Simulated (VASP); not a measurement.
A run of VASP 6.6.1 is set up as follows.

Contents of INCAR:

```
SYSTEM = W
ALGO = Normal
EDIFF = 1E-6
ENCUT = 500
GGA = PS
GGA_COMPAT = .False.
ISIF = 2
ISMEAR = 0
LASPH = .True.
LCHARG = .True.
LELF = .True.
LREAL = .False.
LVHAR = .True.
LWAVE = .False.
NBANDS = 13
NELM = 120
PREC = Accurate
SIGMA = 0.15
```

KPOINTS

```
k-points
0
Gamma
  20 20 20
  0 0 0
```

File POSCAR:

```
W
1.0
   -1.5174350000      1.5174350000      1.5174350000
    1.5174350000     -1.5174350000      1.5174350000
    1.5174350000      1.5174350000     -1.5174350000
W
1
Direct
    0.0000000000      0.0000000000      0.0000000000
```

Potentials or basis: VASP PAW PBE potentials, release 64 (W_sv).

Run with:

```console
$ cat potpaw_PBE.64/W_sv/POTCAR > POTCAR
$ mpirun -np 1 vasp_std > vasp.out
```

Problem. Estimate the band gap on the k mesh.

Solution. Zero (bands 7 and 8 overlap by 7.63 eV).

Problem. Estimate the pressure.

Solution. 48.9 GPa.

Caveat: the cell differs from its parent crystal (strain -0.050 along x and y, -0.050 along z); the cell stands under pressure; the PAW data sets were made with another functional, which shifts forces and pressure a little; spin-orbit coupling is left out, which moves the levels of the heavy elements.

The PBEsol single point behind this needed 45 s (wall time) on one MPI rank of Intel Xeon (Emerald Rapids). The host was shared, so the time is rough.
